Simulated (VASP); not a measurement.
# Al4Cl (I-43m) in VASP: relaxation of cell and atoms with PBE

Aim: the relaxation of cell and atoms of Al4Cl with PBE.

All numbers are computed with VASP 6.6.1; they aren't measurements. Logs are shortened: lines on timing, memory, paths and dates and some standing lists are left out, and cuts for length are marked.

### Step 1. The cell of the first run

The structure is cubic, space group I-43m (No. 217). The conventional cell has a = 5.928 Å, b = 5.928 Å, c = 5.928 Å, α = 90.00°, β = 90.00°, γ = 90.00°. Within 2.5 Å of Al (site symmetry 3m) lie 1 Cl at 1.90 Å. Within 2.5 Å of Cl (site symmetry -43m) lie 4 Al at 1.90 Å.

The cell was generated, and may not be a known phase.

### Step 2. Relaxation of cell and atoms, PBE

File INCAR:

```
SYSTEM = Al4Cl
PREC = Accurate
ENCUT = 500
EDIFF = 1E-7
ISMEAR = 0
SIGMA = 0.1
LREAL = .FALSE.
LASPH = .TRUE.
NELM = 120
ALGO = Normal
ISIF = 3
LWAVE = .FALSE.
LCHARG = .FALSE.
GGA = PE
IBRION = 2
NSW = 90
EDIFFG = -0.04
GGA_COMPAT = .FALSE.
NELMIN = 4
```

File KPOINTS:

```
regular mesh
0
G
  4 4 4
  0 0 0
```

File POSCAR:

```
Al4Cl
1.0
   -2.9642042700      2.9642042700      2.9642042700
    2.9642042700     -2.9642042700      2.9642042700
    2.9642042700      2.9642042700     -2.9642042700
Al Cl
4 1
Direct
    0.0000000000      0.6305807800      0.0000000000
    0.3694192200      0.3694192200      0.3694192200
    0.0000000000      0.0000000000      0.6305807800
    0.6305807800      0.0000000000      0.0000000000
    0.0000000000      0.0000000000      0.0000000000
```

Potentials or basis: VASP PAW PBE potentials, release 64 (Al, Cl).

On the command line:

```console
cat potpaw_PBE.64/Al/POTCAR potpaw_PBE.64/Cl/POTCAR > POTCAR
mpirun -np 1 vasp_std > vasp.out
```

OUTCAR:

```text
SYSTEM = Al4Cl
   PREC = Accurate
   ENCUT = 500
   EDIFF = 1E-7
   ISMEAR = 0
   LREAL = .FALSE.
   LASPH = .TRUE.
   NELM = 120
   ISIF = 3
   GGA = PE
   IBRION = 2
   NSW = 90
   EDIFFG = -0.04
   NELMIN = 4

 ion  position               nearest neighbor table
   1  0.000  0.631  0.000-   5 1.90   2 3.10   4 3.10   3 3.10   3 3.16   4 3.16   3 3.16   4 3.16
                             2 3.16   2 3.16
   2  0.369  0.369  0.369-   5 1.90   1 3.10   4 3.10   3 3.10   1 3.16   4 3.16   3 3.16   3 3.16
                             1 3.16   4 3.16
   3  0.000  0.000  0.631-   5 1.90   1 3.10   4 3.10   2 3.10   4 3.16   1 3.16   1 3.16   4 3.16
                             2 3.16   2 3.16
   4  0.631  0.000  0.000-   5 1.90   2 3.10   3 3.10   1 3.10   3 3.16   1 3.16   2 3.16   1 3.16
                             3 3.16   2 3.16
   5  0.000  0.000  0.000-   1 1.90   2 1.90   3 1.90   4 1.90

  LATTYP: Found a body centered cubic cell.
 ALAT       =     5.9284085400

  Lattice vectors:

 A1 = (  -2.9642042700,   2.9642042700,   2.9642042700)
 A2 = (   2.9642042700,  -2.9642042700,   2.9642042700)
 A3 = (   2.9642042700,   2.9642042700,  -2.9642042700)

Analysis of symmetry for initial positions (statically):
=====================================================================
 Subroutine PRICEL returns:
 Original cell was already a primitive cell.

 Routine SETGRP: Setting up the symmetry group for a
 body centered cubic supercell.

 Subroutine GETGRP returns: Found 24 space group operations
 (whereof 24 operations were pure point group operations)
 out of a pool of 48 trial point group operations.

The static configuration has the point symmetry T_d .

Analysis of symmetry for dynamics (positions and initial velocities):
=====================================================================
 Subroutine PRICEL returns:
 Original cell was already a primitive cell.

 Routine SETGRP: Setting up the symmetry group for a
 body centered cubic supercell.

 Subroutine GETGRP returns: Found 24 space group operations
 (whereof 24 operations were pure point group operations)
 out of a pool of 48 trial point group operations.

The dynamic configuration has the point symmetry T_d .

 Subroutine INISYM returns: Found 24 space group operations
 (whereof 24 operations are pure point group operations),
 and found     1 'primitive' translations

----------------------------------------------------------------------------------------

                                     Primitive cell

  volume of cell :     104.1800

  direct lattice vectors                    reciprocal lattice vectors
    -2.964204270  2.964204270  2.964204270     0.000000000  0.168679333  0.168679333
     2.964204270 -2.964204270  2.964204270     0.168679333  0.000000000  0.168679333
     2.964204270  2.964204270 -2.964204270     0.168679333  0.168679333  0.000000000

  length of vectors
[... 84 lines left out ...]
   EMIN   =  10.00;   EMAX   =-10.00  energy-range for DOS
   EFERMI =   0.00;   METHOD = LEGACY
   ISMEAR =     0;   SIGMA  =   0.10  broadening in eV -4-tet -1-fermi 0-gaus
   EFERMI_NEDOS =   21; number of points for ismear=-14 and -15
   IALGO  =     38    algorithm
   IMIX   =      4    mixing-type and parameters
     AMIX     =   0.40;   BMIX     =  1.00
     AMIX_MAG =   1.60;   BMIX_MAG =  1.00
  volume/ion in A,a.u.               =      20.84       140.61
  Fermi-wavevector in a.u.,A,eV,Ry     =   0.928392  1.754406 11.727013  0.861911
  Thomas-Fermi vector in A             =   2.054563
   LORBIT       =      0    0 simple, 1 ext, 2 COOP (PROOUT), +10 PAW based schemes
   GGA     = PE    functional components
   LHFCALC =     F    Hartree Fock is set to
   AEXX    =    0.0000 exact exchange contribution
   IVDW    =     0    specifies the selected vdW correction
   LEPSILON=     F    determine dielectric tensor
   LRPA    =     F    only Hartree local field effects (RPA)
 conjugate gradient relaxation of ions
 non-spin polarized calculation
 Gauss-broadening in eV      SIGMA  =   0.10
  energy-cutoff  :      500.00
  volume of cell :      104.18
 maximum number of plane-waves:      2700
 NGX is ok and might be reduce to    40

--------------------------------------- Ionic step        1  -------------------------------------------

 number of electron      19.0000000 magnetization

 Free energy of the ion-electron system (eV)
  ---------------------------------------------------
  ext. energy  EPLUGINS =         0.00000000
  ---------------------------------------------------
  free energy    TOTEN  =        -6.80916423 eV

  energy without entropy =       -6.77662910  energy(sigma->0) =       -6.79289667

 E-fermi :   5.5619     XC(G=0):  -9.1857

 val. band max:        5.3263804010   @ k =   0.2500   0.0000   0.0000
 cond. band min:       5.5651362633   @ k =   0.2500   0.2500   0.0000
 fundamental gap:      0.2387558624
 Fermi energy:         5.5619398778

 k-point     1 :       0.0000    0.0000    0.0000
  band No.  band energies     occupation
      1     -16.6562      2.00000
      2      -5.4159      2.00000
      3      -5.4159      2.00000
      4      -5.4159      2.00000
      5      -1.0480      2.00000
      6       3.7361      2.00000
      7       3.7361      2.00000
      8       3.7361      2.00000
      9       6.0043      0.00000
     10       6.0043      0.00000
     11       6.0487      0.00000
     12       6.0487      0.00000
     13       6.0487      0.00000
[... 220 lines left out ...]
  FREE ENERGIE OF THE ION-ELECTRON SYSTEM (eV)
  ---------------------------------------------------
  free  energy   TOTEN  =       -13.3444244776 eV

  energy  without entropy=      -13.3292087811  energy(sigma->0) =      -13.33681663

[... ionic steps 4 to 10 ...]

--------------------------------------- Ionic step       11  -------------------------------------------

 number of electron      19.0000002 magnetization

------------------------ aborting loop because EDIFF is reached ----------------------------------------
[... 73 lines left out ...]
--------------------------------------- Ionic step       13  -------------------------------------------

 number of electron      18.9999998 magnetization

 Free energy of the ion-electron system (eV)
  ---------------------------------------------------
  ext. energy  EPLUGINS =         0.00000000
  ---------------------------------------------------
  free energy    TOTEN  =       -14.07321156 eV

  energy without entropy =      -14.06283754  energy(sigma->0) =      -14.06802455

 E-fermi :   4.2655     XC(G=0):  -8.7739

 val. band max:        4.2345460086   @ k =   0.2500   0.0000   0.0000
 cond. band min:       4.3788203360   @ k =   0.5000   0.5000   0.5000
 fundamental gap:      0.1442743273
 Fermi energy:         4.2654759005

 k-point     1 :       0.0000    0.0000    0.0000
  band No.  band energies     occupation
      1     -13.5901      2.00000
      2      -2.6402      2.00000
      3      -2.6402      2.00000
      4      -2.6402      2.00000
      5      -2.3299      2.00000
      6       2.0885      2.00000
      7       2.0885      2.00000
      8       2.0885      2.00000
      9       3.9221      2.00000
     10       3.9221      2.00000
     11       3.9221      2.00000
     12       6.5712      0.00000
     13       6.5712      0.00000
[... 142 lines left out ...]
  FREE ENERGIE OF THE ION-ELECTRON SYSTEM (eV)
  ---------------------------------------------------
  free  energy   TOTEN  =       -14.0732115594 eV

  energy  without entropy=      -14.0628375366  energy(sigma->0) =      -14.06802455

 reached required accuracy - stopping structural energy minimisation
```

Wall time 4 min (1 thread of Intel Xeon 8481C, shared host); peak memory 0.23 GiB.

Results:

```yaml
Free_energy: -14.0732 eV
Relaxed_volume: 24.18 Å³/atom
Relaxed_cell: a = 5.395 Å, b = 5.395 Å, c = 5.395 Å, α = 109.47°, β = 109.47°, γ = 109.47°
Space_group_after_relaxing_to_0.1_Å: Im-3m (No. 229)
Energy_gained_by_relaxing: 1452.8 meV/atom
Ionic_steps: 13
Pressure_after_relaxing: 0.1 GPa
Largest_force_after_relaxing: 0.007 eV/Å
Band_gap_on_the_k_mesh: zero (an odd number of electrons rules out a gap without spin polarisation)
```

Forces in eV/Å, atoms in the order of the input:
```
Al  -0.004  0.004 -0.004
Al   0.004  0.004  0.004
Al  -0.004 -0.004  0.004
Al   0.004 -0.004 -0.004
Cl   0.000  0.000  0.000
```

The path:
```
step  energy change (eV)  largest force (eV/Å)  pressure (GPa)  volume (Å³)
   1              0.0000                8.9414           25.84       104.18
   2             -6.3793                0.2411           -4.15       163.51
   3             -6.5353                0.8621           -2.33       144.43
   4             -6.5535                0.6722           -2.89       148.52
   5             -6.5526                0.7146           -2.77       147.53
   6             -6.7992                0.6617           -2.10       138.22
   7             -7.0867                0.4907            1.41       117.59
   8             -7.1759                0.2994            0.78       119.18
   9             -7.2432                0.1198            0.00       121.63
  10             -7.2374                0.0598           -1.16       126.64
  11             -7.2581                0.0186           -0.64       124.10
  12             -7.2584                0.0274           -0.58       123.83
  13             -7.2640                0.0070            0.13       120.88
```

Final structure:
```cif
data_structure
_symmetry_space_group_name_H-M 'P 1'
_symmetry_Int_Tables_number 1
_cell_length_a 5.3950
_cell_length_b 5.3950
_cell_length_c 5.3950
_cell_angle_alpha 109.471
_cell_angle_beta 109.471
_cell_angle_gamma 109.471
_cell_volume 120.88
loop_
_atom_site_label
_atom_site_type_symbol
_atom_site_fract_x
_atom_site_fract_y
_atom_site_fract_z
_atom_site_occupancy
Al1 Al 0.00000 0.50118 0.00000 1
Al2 Al 0.49882 0.49882 0.49882 1
Al3 Al 0.00000 0.00000 0.50118 1
Al4 Al 0.50118 0.00000 0.00000 1
Cl1 Cl 0.00000 0.00000 0.00000 1
```

Caveat: the k points lie up to 0.36 Å⁻¹ apart in the final cell, too coarse for converged energies and pressures of a metal; the volume moved by over 15 % at a fixed basis, so the end points are rough.

The gap in the log of VASP goes by the Fermi energy; the results here count the filled bands.